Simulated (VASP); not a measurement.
Set up this calculation in VASP 6.6.1, as the native input.

| Item | Value |
| --- | --- |
| Task | single point |
| Functional | PBE |
| Potentials or basis | VASP PAW PBE potentials, release 64 (Cu, O) |
| Cutoff | 520 eV |
| k mesh | 14 × 14 × 8 |
| Occupations | gaussian, width 0.1 eV |
| Spin | no spin polarisation |
| Dipole correction | no |
| Further INCAR settings | ALGO = Normal; EDIFF = 1e-06; NBANDS = 32 |

The structure of CuO2 lies in POSCAR:

```
CuO2
1.0
    1.4312041712     -5.2793173240      0.0000000000
    1.4312041712      5.2793173240      0.0000000000
    0.0000000000      0.0000000000      4.4005808704
Cu O
2 4
Direct
    0.8327470000      0.1672530000      0.2500000000
    0.1672530000      0.8327470000      0.7500000000
    0.4485140000      0.5514860000      0.2500000000
    0.5514860000      0.4485140000      0.7500000000
    0.2110300000      0.7889700000      0.2500000000
    0.7889700000      0.2110300000      0.7500000000
```

One way to write it, as run:

INCAR

```
PREC = Accurate
ENCUT = 520
EDIFF = 1E-6
ISMEAR = 0
SIGMA = 0.1
LREAL = False
LASPH = True
NELM = 60
ALGO = Normal
ISIF = 2
LWAVE = False
LCHARG = False
GGA = PE
NBANDS = 32
```

KPOINTS

```
Automatic mesh
0
Gamma
  14 14 8
```

Potentials or basis: VASP PAW PBE potentials, release 64 (Cu, O).

The run is started by

```sh
$ cat potpaw_PBE.64/Cu/POTCAR potpaw_PBE.64/O/POTCAR > POTCAR
$ mpirun -np 1 vasp_std > vasp.out
```

It gave:

The pressure is -6.1 GPa, the largest force is 0.525 eV/Å and the band gap on the k mesh is zero (bands 23 and 24 overlap by 0.45 eV).

Caveat: the cell stands under tension; semilocal functionals often make such compounds metallic where correlation or magnetic order opens a gap, which also shifts bond lengths.

It took 20 min on 1 thread of Intel(R) Xeon(R) Platinum 8259CL CPU @ 2.50GHz (Skylake/Cascade Lake) (shared host), peak memory 0.59 GiB.
